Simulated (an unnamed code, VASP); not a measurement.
# Cs2SiC2 in VASP and in the unnamed code

INCAR

```
SYSTEM = Cs2SiC2
PREC = Accurate
ENCUT = 600
EDIFF = 1E-6
ISMEAR = -1
SIGMA = 0.0144
LREAL = .False.
LASPH = .True.
NELM = 120
ALGO = Normal
ISIF = 2
LWAVE = .False.
LCHARG = .False.
GGA = PE
NBANDS = 41
GGA_COMPAT = .False.
```

File KPOINTS:

```
Automatic mesh
0
Gamma
  6 6 6
  0 0 0
```

POSCAR

```
Cs2SiC2
1.0
    0.0000000000      0.0000000000      5.8169010000
    6.6313230000     -3.5027200000      2.9084500000
    6.6313230000      3.5027200000     -2.9084500000
Cs Si C
4 2 4
Direct
    0.3364000000      0.0147000000      0.6875000000
    0.6636000000      0.9853000000      0.3125000000
    0.1636000000      0.6875000000      0.0147000000
    0.8364000000      0.3125000000      0.9853000000
    0.2500000000      0.5000000000      0.5000000000
    0.7500000000      0.5000000000      0.5000000000
    0.3480000000      0.7393000000      0.4353000000
    0.6520000000      0.2607000000      0.5647000000
    0.1520000000      0.4353000000      0.7393000000
    0.8480000000      0.5647000000      0.2607000000
```

Input for the unnamed code:

```yaml
crystal:
  lattice:
    - [0.0, 0.0, 5.816901]
    - [6.631323, -3.50272, 2.90845]
    - [6.631323, 3.50272, -2.90845]
  atoms:
    - { symbol: Cs, position: [0.3364, 0.0147, 0.6875] }
    - { symbol: Cs, position: [0.6636, 0.9853, 0.3125] }
    - { symbol: Cs, position: [0.1636, 0.6875, 0.0147] }
    - { symbol: Cs, position: [0.8364, 0.3125, 0.9853] }
    - { symbol: Si, position: [0.25, 0.5, 0.5] }
    - { symbol: Si, position: [0.75, 0.5, 0.5] }
    - { symbol: C, position: [0.348, 0.7393, 0.4353] }
    - { symbol: C, position: [0.652, 0.2607, 0.5647] }
    - { symbol: C, position: [0.152, 0.4353, 0.7393] }
    - { symbol: C, position: [0.848, 0.5647, 0.2607] }
  symmetry: { tolerance: 0.0003 }
kpoints:
  mp_grid: { grid: [6, 6, 6], shift: [0, 0, 0] }
  band_path:
    path:
      - [0.0, 0.0, 0.0]
      - [0.0, -0.5, -0.5]
      - [0.0, -0.31975101, -0.68024899]
      - [0.0, 0.31975101, -0.31975101]
      - [0.0, 0.0, 0.0]
      - [-0.59618182, -0.29809091, 0.29809091]
      - [-0.40381818, -0.70190909, -0.29809091]
      - [0.0, -0.5, -0.5]
      - [0.0, 0.0, 0.0]
      - [-0.5, 0.0, 0.0]
      - [-0.5, -0.25, -0.25]
    npoints: 6
magnetization:
  spin_polarized: false
scf:
  occupations: { method: fermi_dirac, width: 0.0144 }
  lower_state_search: "off"
  max_iter: 200
hamiltonian:
  pseudopotentials: { kind: paw }
  xc: pbe
basis:
  ecutwfc: 420
  fft_grid_basis: typed
output:
  forces: true
  stress: true
  eigenvalues: true
  bader: true
  populations: true
  elf: true
  write_potential: true
  volumetric_format: npy
  dos:
    e_range: [-12, 8]
    de: 0.05
    projected: { site_lists: { C: [C], Cs: [Cs], Si: [Si] } }
checkpoint:
  read: saved_state
```

Alike in both runs: task single point; functional PBE; k mesh 6 × 6 × 6; occupations fermi-dirac, width 0.0144 eV; no spin polarisation.

|  | VASP | unnamed code |
| --- | --- | --- |
| version | VASP 6.6.1 | unnamed code |
| potentials or method | VASP PAW PBE potentials, release 64 (Cs_sv, Si, C) | PAW plane waves |
| plane-wave cutoff (eV) | 600 | 420 |
| valence electrons in the cell | 60 | 60 |

|  | VASP | unnamed code | unnamed code less VASP |
| --- | --- | --- | --- |
| pressure (GPa) | -5.4 | -5.5 | -0.08 |
| traceless stress, the component that is largest in VASP (GPa) | -2.73 | -2.74 | -0.013 |
| rms of the force components (eV/Å) | 0.959 | 0.959 | 0.0000 |

Atom by atom the forces differ by 0.004 eV/Å (rms over components). With one functional, cell and mesh, what is left measures potentials, basis and numerics.

Neither program's run includes spin-orbit coupling.
